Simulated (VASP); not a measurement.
# C in VASP: further runs

The runs below take C through single point, with PBE, LDA, PBE+D3(BJ).

Everything below comes from runs of VASP 6.6.1. Logs are shortened: lines on timing, memory, paths and dates and some standing lists are left out, and cuts for length are marked.

### 1 The cell of the first run

The cell holds a slab with vacuum, 2 atoms: a = 2.491 Å, b = 2.491 Å, c = 20.000 Å, α = 90.00°, β = 90.00°, γ = 120.00°.

### 2 Single point, PBE

Input file INCAR:

```
SYSTEM = C
  PREC = Accurate
  ENCUT = 520
  EDIFF = 1E-6
  ISMEAR = 0
  SIGMA = 0.05
  LREAL = .False.
  LASPH = .True.
  NELM = 120
  ALGO = Normal
  ISIF = 2
  LWAVE = .False.
  LCHARG = .False.
  LDIPOL = .True.
  IDIPOL = 3
  DIPOL = 0.5 0.5 0.500
  GGA = PE
  NBANDS = 11
  GGA_COMPAT = .False.
  NELMDL = -8
```

Input file KPOINTS:

```
regular mesh
0
Gamma
  15 15 1
  0 0 0
```

Input file POSCAR:

```
C
1.0
    2.4911706240      0.0000000000      0.0000000000
   -1.2455853120      2.1574170450      0.0000000000
    0.0000000000      0.0000000000     20.0000000000
C
2
Direct
    0.0000000000      0.0000000000      0.5000000000
    0.6666666667      0.3333333333      0.5000000000
```

Potentials or basis: VASP PAW PBE potentials, release 64 (C).

Launch:

```console
$ cat potpaw_PBE.64/C/POTCAR > POTCAR
$ mpirun -np 1 vasp_std > vasp.out
```

OUTCAR:

```text
SYSTEM = C
   PREC = Accurate
   ENCUT = 520
   EDIFF = 1E-6
   ISMEAR = 0
   LREAL = .False.
   LASPH = .True.
   NELM = 120
   ISIF = 2
   GGA = PE
   NELMDL = -8

 ion  position               nearest neighbor table
   1  0.000  0.000  0.500-   2 1.44   2 1.44   2 1.44
   2  0.667  0.333  0.500-   1 1.44   1 1.44   1 1.44

  LATTYP: Found a hexagonal cell.
 ALAT       =     2.4911706240
 C/A-ratio  =     8.0283541430

  Lattice vectors:

 A1 = (   2.4911706240,   0.0000000000,   0.0000000000)
 A2 = (  -1.2455853120,   2.1574170450,   0.0000000000)
 A3 = (   0.0000000000,   0.0000000000,  20.0000000000)

Analysis of symmetry for initial positions (statically):
=====================================================================
 Subroutine PRICEL returns:
 Original cell was already a primitive cell.

 Routine SETGRP: Setting up the symmetry group for a
 hexagonal supercell.

 Subroutine GETGRP returns: Found 24 space group operations
 (whereof 12 operations were pure point group operations)
 out of a pool of 24 trial point group operations.

The static configuration has the point symmetry D_3h.
 The point group associated with its full space group is D_6h.

Analysis of symmetry for dynamics (positions and initial velocities):
=====================================================================
 Subroutine PRICEL returns:
 Original cell was already a primitive cell.

 Routine SETGRP: Setting up the symmetry group for a
 hexagonal supercell.

 Subroutine GETGRP returns: Found 24 space group operations
 (whereof 12 operations were pure point group operations)
 out of a pool of 24 trial point group operations.

The dynamic configuration has the point symmetry D_3h.
 The point group associated with its full space group is D_6h.

 Subroutine INISYM returns: Found 24 space group operations
 (whereof 12 operations are pure point group operations),
 and found     1 'primitive' translations

----------------------------------------------------------------------------------------

                                     Primitive cell

  volume of cell :     107.4899

  direct lattice vectors                    reciprocal lattice vectors
     2.491170624  0.000000000  0.000000000     0.401417707  0.231758621  0.000000000
    -1.245585312  2.157417045  0.000000000     0.000000000  0.463517243  0.000000000
     0.000000000  0.000000000 20.000000000     0.000000000  0.000000000  0.050000000

  length of vectors
     2.491170624  2.491170624 20.000000000     0.463517243  0.463517243  0.050000000

  position of ions in fractional coordinates (direct lattice)
     0.000000000  0.000000000  0.500000000
     0.666666667  0.333333333  0.500000000

  ion indices of the primitive-cell ions
   primitive index   ion index
                 1           1
                 2           2

----------------------------------------------------------------------------------------

 KPOINTS: regular mesh

Automatic generation of k-mesh.
 Grid dimensions read from file:
 generate k-points for:   15   15    1

 Generating k-lattice:

  Cartesian coordinates                     Fractional coordinates (reciprocal lattice)
     0.026761180  0.015450575  0.000000000     0.066666667  0.000000000  0.000000000
     0.000000000  0.030901150  0.000000000     0.000000000  0.066666667  0.000000000
     0.000000000  0.000000000  0.050000000     0.000000000  0.000000000  1.000000000

  Length of vectors
     0.030901150  0.030901150  0.050000000

  Shift w.r.t. Gamma in fractional coordinates (k-lattice)
     0.000000000  0.000000000  0.000000000

 Subroutine IBZKPT returns following result:
 ===========================================

 Found     27 irreducible k-points:

 Following reciprocal coordinates:
            Coordinates               Weight
  0.000000  0.000000  0.000000      1.000000
  0.066667 -0.000000  0.000000      6.000000
  0.133333 -0.000000  0.000000      6.000000
  0.200000 -0.000000  0.000000      6.000000
  0.266667 -0.000000  0.000000      6.000000
  0.333333 -0.000000  0.000000      6.000000
[... 16 lines left out ...]
  0.333333  0.200000  0.000000     12.000000
  0.400000  0.200000  0.000000      6.000000
 [... further k-points ...]
   k-points           NKPTS =     27   k-points in BZ     NKDIM =     27   number of bands    NBANDS=     11
   number of dos      NEDOS =    301   number of ions     NIONS =      2
   total plane-waves  NPLWV =  60000
   dimension x,y,z NGX =    20 NGY =   20 NGZ =  150
   dimension x,y,z NGXF=    40 NGYF=   40 NGZF=  300
   ions per type =               2
   NGX,Y,Z   is equivalent  to a cutoff of  13.35, 13.35, 12.47 a.u.
   NGXF,Y,Z  is equivalent  to a cutoff of  26.69, 26.69, 24.94 a.u.
 SYSTEM =  C
   PREC   = accura    normal or accurate (medium, high low for compatibility)
   ISTART =      0    job   : 0-new  1-cont  2-samecut
   ICHARG =      2    charge: 1-file 2-atom 10-const
   ISPIN  =      1    spin polarized calculation?
   LNONCOLLINEAR =      F non collinear calculations
   LSORBIT =      F    spin-orbit coupling
   LASPH  =      T    aspherical Exc in radial PAW
   ENCUT  =  520.0 eV  38.22 Ry    6.18 a.u.   4.63  4.63 37.19*2*pi/ulx,y,z
   NELM   =    120;   NELMIN=  2; NELMDL= -8     # of ELM steps
   EDIFF  = 0.1E-05   stopping-criterion for ELM
   LREAL  =      F    real-space projection
   EDIFFG = 0.1E-04   stopping-criterion for IOM
   NSW    =      0    number of steps for IOM
   IBRION =     -1    ionic relax: 0-MD 1-quasi-New 2-CG
   NFREE  =      0    steps in history (QN), initial steepest desc. (CG)
   ISIF   =      2    stress and relaxation
   ISYM   =      2    0-nonsym 1-usesym 2-fastsym
   POTIM  = 0.5000    time-step for ionic-motion
   TEBEG  =    0.0;   TEEND  =   0.0 temperature during run
   PSTRESS=    0.0 pullay stress
   NELECT =       8.0000    total number of electrons
   NUPDOWN=      -1.0000    fix difference up-down
   EMIN   =  10.00;   EMAX   =-10.00  energy-range for DOS
   EFERMI =   0.00;   METHOD = LEGACY
   ISMEAR =     0;   SIGMA  =   0.05  broadening in eV -4-tet -1-fermi 0-gaus
   EFERMI_NEDOS =   21; number of points for ismear=-14 and -15
   IALGO  =     38    algorithm
   IMIX   =      4    mixing-type and parameters
     AMIX     =   0.40;   BMIX     =  1.00
     AMIX_MAG =   1.60;   BMIX_MAG =  1.00
  volume/ion in A,a.u.               =      53.74       362.69
  Fermi-wavevector in a.u.,A,eV,Ry     =   0.688624  1.301311  6.451928  0.474203
  Thomas-Fermi vector in A             =   1.769478
   LORBIT       =      0    0 simple, 1 ext, 2 COOP (PROOUT), +10 PAW based schemes
   GGA     = PE    functional components
   LHFCALC =     F    Hartree Fock is set to
   AEXX    =    0.0000 exact exchange contribution
   IVDW    =     0    specifies the selected vdW correction
   LEPSILON=     F    determine dielectric tensor
   LRPA    =     F    only Hartree local field effects (RPA)
 non-spin polarized calculation
 Gauss-broadening in eV      SIGMA  =   0.05
  energy-cutoff  :      520.00
  volume of cell :      107.49
 maximum number of plane-waves:      2924
 NGX is ok and might be reduce to    20

 dipolmoment           0.000000      0.000000      0.000000 electrons x Angstroem

 number of electron       8.0000000 magnetization

 dipolmoment           0.000000      0.000000     -0.000000 electrons x Angstroem

 Free energy of the ion-electron system (eV)
  ---------------------------------------------------
  ext. energy  EPLUGINS =         0.00000000
  ---------------------------------------------------
  free energy    TOTEN  =       -18.43709845 eV

  energy without entropy =      -18.43659695  energy(sigma->0) =      -18.43684770

 E-fermi :  -2.8451     XC(G=0):  -2.1572

 val. band max:       -2.8451292515   @ k =   0.3333   0.3333   0.0000
 cond. band min:      -2.8451284699   @ k =   0.3333   0.3333   0.0000
 fundamental gap:      0.0000007816
 Fermi energy:        -2.8451288608

 k-point     1 :       0.0000    0.0000    0.0000
  band No.  band energies     occupation
      1     -22.1241      2.00000
      2     -10.2591      2.00000
      3      -5.9016      2.00000
      4      -5.9016      2.00000
      5       0.5086      0.00000
      6       1.2988      0.00000
      7       1.6493      0.00000
      8       2.5761      0.00000
      9       3.0138      0.00000
     10       5.2635      0.00000
     11       5.3156      0.00000

 k-point     2 :       0.0667   -0.0000    0.0000
  band No.  band energies     occupation
      1     -22.0210      2.00000
      2     -10.1367      2.00000
      3      -6.3213      2.00000
      4      -6.1165      2.00000
      5       0.6483      0.00000
      6       1.4402      0.00000
      7       1.7925      0.00000
      8       2.7179      0.00000
      9       3.1553      0.00000
     10       5.2937      0.00000
     11       5.4737      0.00000

 k-point     3 :       0.1333   -0.0000    0.0000
  band No.  band energies     occupation
      1     -21.7123      2.00000
      2      -9.7718      2.00000
      3      -7.4346      2.00000
      4      -6.6618      2.00000
      5       1.0674      0.00000
      6       1.8639      0.00000
      7       2.2221      0.00000
      8       3.1429      0.00000
      9       3.5798      0.00000
     10       5.2577      0.00000
     11       5.2949      0.00000

 k-point     4 :       0.2000   -0.0000    0.0000
  band No.  band energies     occupation
      1     -21.2003      2.00000
      2      -9.1714      2.00000
      3      -8.9584      2.00000
      4      -7.3449      2.00000
      5       1.7654      0.00000
      6       2.5673      0.00000
      7       2.9380      0.00000
      8       3.8481      0.00000
      9       4.2842      0.00000
     10       5.1301      0.00000
     11       5.4579      0.00000

 k-point     5 :       0.2667   -0.0000    0.0000
  band No.  band energies     occupation
      1     -20.4895      2.00000
      2     -10.6609      2.00000
      3      -8.3505      2.00000
      4      -8.0106      2.00000
      5       2.7398      0.00000
      6       3.4737      0.00000
      7       3.8281      0.00000
      8       3.9394      0.00000
      9       4.8331      0.00000
     10       4.8546      0.00000
     11       5.3023      0.00000
[... 211 lines left out ...]
 k-point    21 :       0.2000    0.2000    0.0000
  band No.  band energies     occupation
      1     -19.3908      2.00000
      2     -11.7380      2.00000
      3     -10.1991      2.00000
      4      -7.1002      2.00000
      5       1.9169      0.00000
      6       4.2698      0.00000
      7       5.0691      0.00000
      8       5.5152      0.00000
      9       6.3665      0.00000
     10       6.8309      0.00000
     11       7.7152      0.00000

 k-point    22 :       0.2667    0.2000    0.0000
  band No.  band energies     occupation
      1     -18.4163      2.00000
      2     -12.9949      2.00000
      3     -11.0023      2.00000
      4      -6.0380      2.00000
      5       0.4866      0.00000
      6       5.6448      0.00000
      7       6.4003      0.00000
      8       6.9450      0.00000
      9       7.7134      0.00000
     10       7.8388      0.00000
     11       8.2670      0.00000

 k-point    23 :       0.3333    0.2000    0.0000
  band No.  band energies     occupation
      1     -17.3010      2.00000
      2     -14.3800      2.00000
      3     -11.4261      2.00000
      4      -4.9357      2.00000
      5      -0.8577      0.00000
      6       7.2508      0.00000
      7       7.7091      0.00000
      8       7.7814      0.00000
      9       8.6616      0.00000
     10       9.1191      0.00000
     11       9.9182      0.00000

 k-point    24 :       0.4000    0.2000    0.0000
  band No.  band energies     occupation
      1     -16.4187      2.00000
      2     -15.3677      2.00000
      3     -11.5583      2.00000
      4      -4.3083      2.00000
      5      -1.5700      0.00000
      6       7.6180      0.00000
      7       8.3987      0.00000
      8       8.9574      0.00000
      9       9.1941      0.00000
     10      10.1920      0.00000
     11      10.6433      0.00000

 [... further k-points ...]

------------------------ aborting loop because EDIFF is reached ----------------------------------------

 vacuum level on the upper side and lower side of the slab       (xc-potential included)        -0.122        -0.122

  FORCE on cell =-STRESS in cart. coord.  units (eV):
  Direction    XX          YY          ZZ          XY          YZ          ZX
  --------------------------------------------------------------------------------------
  -------------------------------------------------------------------------------------
  Total       -1.2497483     -1.2497483     -0.0104476     -0.0000000      0.0000000      0.0000000
  in kB      -18.6279710    -18.6279710     -0.1557248     -0.0000000      0.0000000      0.0000000
  external PRESSURE =     -12.4705556 kB  Pullay stress =       0.0000000 kB

 VOLUME and BASIS-vectors are now :
 -----------------------------------------------------------------------------
  energy-cutoff  :      520.00
  volume of cell :      107.49
      direct lattice vectors                 reciprocal lattice vectors
     2.491170624  0.000000000  0.000000000     0.401417707  0.231758621  0.000000000
    -1.245585312  2.157417045  0.000000000     0.000000000  0.463517243  0.000000000
     0.000000000  0.000000000 20.000000000     0.000000000  0.000000000  0.050000000

 POSITION                                       TOTAL-FORCE (eV/Angst)
 -----------------------------------------------------------------------------------
      0.00000      0.00000     10.00000         0.000000      0.000000      0.000000
      1.24559      0.71914     10.00000        -0.000000      0.000000      0.000000
 -----------------------------------------------------------------------------------
    total drift:                               -0.000001      0.000001      0.000000

  FREE ENERGIE OF THE ION-ELECTRON SYSTEM (eV)
  ---------------------------------------------------
  free  energy   TOTEN  =       -18.4370984514 eV

  energy  without entropy=      -18.4365969496  energy(sigma->0) =      -18.43684770

 vacuum level on the upper side and lower side of the slab         1.412         1.412
```

Run time: 63 s. Hardware: 1 thread of Intel Xeon 8481C, shared host; peak memory 0.22 GiB.

What came out:

| Item | Value |
| --- | --- |
| Free energy | -18.4371 eV |
| Band gap on the k mesh | zero (filled and empty bands touch) |

Levels at points of the mesh, in eV from the Fermi level:
```tsv
k point	band 2	band 3	band 4	band 5	band 6	band 7
(0.00, 0.00, 0.00)	-7.41	-3.06	-3.06	3.35	4.14	4.49
```

### 3 Single point, PBE

This run uses another cell than the first one.

Input file INCAR:

```
  PREC = Accurate
  ENCUT = 520
  EDIFF = 1E-6
  ISMEAR = 0
  SIGMA = 0.05
  LREAL = False
  LASPH = True
  NELM = 120
  ALGO = Normal
  ISIF = 2
  LWAVE = False
  LCHARG = False
  LDIPOL = True
  IDIPOL = 3
  DIPOL = 0.5 0.5 0.500
  GGA = PE
  NBANDS = 11
  GGA_COMPAT = False
  NELMDL = -8
```

Input file KPOINTS:

```
Automatic mesh
0
Gamma
  15 15 1
```

Input file POSCAR:

```
C
1.0
    2.4700000000      0.0000000000      0.0000000000
   -1.2350000000      2.1390827470      0.0000000000
    0.0000000000      0.0000000000     20.0679000000
C
2
Direct
    0.0000000000      0.0000000000      0.4991541218
    0.6666666667      0.3333333334      0.5008458782
```

Potentials or basis: VASP PAW PBE potentials, release 64 (C).

Launch:

```console
$ cat potpaw_PBE.64/C/POTCAR > POTCAR
$ mpirun -np 1 vasp_std > vasp.out
```

It used 41 s of CPU time on 1 thread of Intel Xeon 8481C, on a shared host.

It converged, with:

| Item | Value |
| --- | --- |
| Free energy | -18.4389 eV |
| Largest force | 0.569 eV/Å |
| Band gap on the k mesh | zero (filled and empty bands touch) |

Forces in eV/Å, atoms in the order of the input:
```
C    0.000  0.000  0.569
C    0.000  0.000 -0.569
```

Levels at points of the mesh, in eV from the Fermi level:
```tsv
k point	band 2	band 3	band 4	band 5	band 6	band 7
(0.00, 0.00, 0.00)	-7.58	-3.04	-3.04	3.27	4.07	4.42
```

### 4 Single point, LDA

This run uses another cell than the first one.

Input file INCAR:

```
SYSTEM = C
PREC = Accurate
ENCUT = 520
EDIFF = 1E-6
ISMEAR = 0
SIGMA = 0.05
LREAL = .False.
LASPH = .True.
NELM = 120
ALGO = Normal
ISIF = 2
LWAVE = .False.
LCHARG = .False.
LDIPOL = .True.
IDIPOL = 3
DIPOL = 0.5 0.5 0.500
NBANDS = 11
GGA_COMPAT = .False.
NELMDL = -8
```

Input file KPOINTS:

```
Automatic mesh
0
Gamma
  15 15 1
  0 0 0
```

Input file POSCAR:

```
C
1.0
    2.4444896320      0.0000000000      0.0000000000
   -1.2222448160      2.1169901200      0.0000000000
    0.0000000000      0.0000000000     20.0000000000
C
2
Direct
    0.0000000000      0.0000000000      0.5000000000
    0.6666666667      0.3333333333      0.5000000000
```

Potentials or basis: VASP PAW LDA potentials, release 64 (C).

Launch:

```console
$ cat potpaw_LDA.64/C/POTCAR > POTCAR
$ mpirun -np 1 vasp_std > vasp.out
```

It took 46 s on 1 thread of AMD EPYC (Zen 3), shared host; peak memory 0.14 GiB.

Results (log left out):

* Free energy: -20.1729 eV
* Band gap on the k mesh: zero (filled and empty bands touch)

Levels at points of the mesh, in eV from the Fermi level:
| k point | band 1 | band 2 | band 3 | band 4 | band 5 | band 6 | band 7 | band 8 |
| --- | --- | --- | --- | --- | --- | --- | --- | --- |
| (0.00, 0.00, 0.00) | -19.51 | -7.82 | -3.03 | -3.03 | 3.33 | 4.29 | 4.62 | 5.54 |

### 5 Single point, PBE+D3(BJ)

This run uses another cell than the first one.

Input file INCAR:

```
SYSTEM = C
PREC     = Accurate       ! precision mode
ENCUT    = 520            ! plane-wave cutoff, eV
EDIFF    = 1E-6           ! SCF threshold, eV
ISMEAR   = 0              ! smearing method
SIGMA    = 0.05           ! smearing width, eV
LREAL    = .FALSE.        ! projectors in reciprocal space
LASPH    = .TRUE.         ! aspherical terms in the spheres
NELM     = 120            ! most SCF steps
ALGO     = Normal         ! electronic algorithm
ISIF     = 2              ! what is computed and relaxed
LWAVE    = .FALSE.        ! write WAVECAR
LCHARG   = .FALSE.        ! write CHGCAR
LDIPOL   = .TRUE.       
IDIPOL   = 3            
DIPOL    = 0.5 0.5 0.500
GGA      = PE             ! functional
IVDW     = 12             ! dispersion correction
NBANDS   = 11             ! bands
GGA_COMPAT= .FALSE.      
NELMDL   = -8
```

Input file KPOINTS:

```
regular mesh
0
G
  15 15 1
  0 0 0
```

Input file POSCAR:

```
C
1.0
    2.4665055680      0.0000000000      0.0000000000
   -1.2332527840      2.1360564810      0.0000000000
    0.0000000000      0.0000000000     20.0000076040
C
2
Direct
    0.0000000000      0.0000000000      0.5000000951
    0.6666666667      0.3333333333      0.4999999049
```

Potentials or basis: VASP PAW PBE potentials, release 64 (C).

Launch:

```console
$ cat potpaw_PBE.64/C/POTCAR > POTCAR
$ mpirun -np 1 vasp_std > vasp.out
```

Wall time 52 s (1 thread of Intel Xeon (Emerald Rapids), shared host); peak memory 0.21 GiB.

Results (log left out):

- Free energy: -18.6258 eV
- Band gap on the k mesh: zero (filled and empty bands touch)
- Dispersion energy per atom: -0.089 eV

Levels at points of the mesh, in eV from the Fermi level:
```tsv
k point	band 2	band 3	band 4	band 5	band 6	band 7
(0.00, 0.00, 0.00)	-7.61	-3.05	-3.05	3.26	4.06	4.41
```

### 6 The runs side by side

```csv
level,potentials or basis,cell,gap on the mesh (eV)
PBE,"VASP PAW PBE potentials, release 64 (C)","a = 2.491, b = 2.491, c = 20.000 Å, angles 90.0, 90.0, 120.0°, 2 atoms, atomic positions A",none
PBE,"VASP PAW PBE potentials, release 64 (C)","a = 2.470, b = 2.470, c = 20.068 Å, angles 90.0, 90.0, 120.0°, 2 atoms, atomic positions B",none
LDA,"VASP PAW LDA potentials, release 64 (C)","a = 2.444, b = 2.444, c = 20.000 Å, angles 90.0, 90.0, 120.0°, 2 atoms, atomic positions A",none
PBE+D3(BJ),"VASP PAW PBE potentials, release 64 (C)","a = 2.467, b = 2.467, c = 20.000 Å, angles 90.0, 90.0, 120.0°, 2 atoms, atomic positions A",none
```

Alike in all rows: task single point; no spin polarisation; k mesh 15 × 15 × 1; cutoff (eV) 520; smearing gaussian 0.05 eV.

Absolute energies hang on the potentials; compare differences alone.
